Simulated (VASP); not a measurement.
**La2TaO2: single point with PBE**

La2TaO2:

```
CELL_PARAMETERS angstrom
3.81439 0.00000 0.00000
-1.90720 3.30336 0.00000
0.00000 0.00000 7.83065
ATOMIC_POSITIONS crystal
La 0.66667 0.33333 0.27267
La 0.33333 0.66667 0.72733
Ta 0.00000 0.00000 0.00000
O 0.33333 0.66667 0.08001
O 0.66667 0.33333 0.91999
```

The cell was generated, and may not be a known phase.

```json
{
  "Program": "VASP 6.6.1",
  "Task": "single point",
  "Functional": "PBE",
  "Potentials or basis": "VASP PAW PBE potentials, release 64 (La, Ta_pv, O)",
  "Cutoff": "520 eV",
  "k mesh": "6 × 6 × 4",
  "Occupations": "gaussian, width 0.1 eV",
  "Spin": "no spin polarisation",
  "Dipole correction": "no",
  "Further INCAR settings": "ALGO = Normal; EDIFF = 1e-06; NBANDS = 30"
}
```

The pressure is -0.1 GPa and the largest force is 0.044 eV/Å. The band gap on the k mesh is zero (an odd number of electrons rules out a gap without spin polarisation).

Forces in eV/Å, atoms in the order of the input:
```
La   0.000  0.000  0.015
La   0.000  0.000 -0.015
Ta   0.000  0.000  0.000
O    0.000  0.000  0.044
O    0.000  0.000 -0.044
```

Stress tensor (GPa, compression positive):
```
-0.22  0.00  0.00
 0.00 -0.22  0.00
 0.00  0.00  0.24
```

Levels at points of the mesh, in eV from the Fermi level:
```tsv
k point	band 20	band 21	band 22	band 23	band 24	band 25	band 26	band 27
(0.00, 0.00, 0.00)	-2.16	-1.12	-1.12	-0.53	0.18	1.77	1.99	2.03
(0.50, 0.00, 0.00)	-1.90	-0.35	-0.23	-0.23	0.85	1.54	1.70	2.12
(0.00, 0.00, 0.50)	-1.25	-1.09	-1.06	-1.06	0.56	1.09	2.01	2.03
(0.50, 0.00, 0.50)	-1.85	-0.33	-0.30	-0.01	0.61	0.93	1.76	2.04
```

Wall time 59 s on 1 thread of AMD EPYC 9R45 96-Core Processor (Zen 5), on a shared host, peak memory 0.23 GiB.

Caveat: spin-orbit coupling is left out, which moves the levels of the heavy elements.
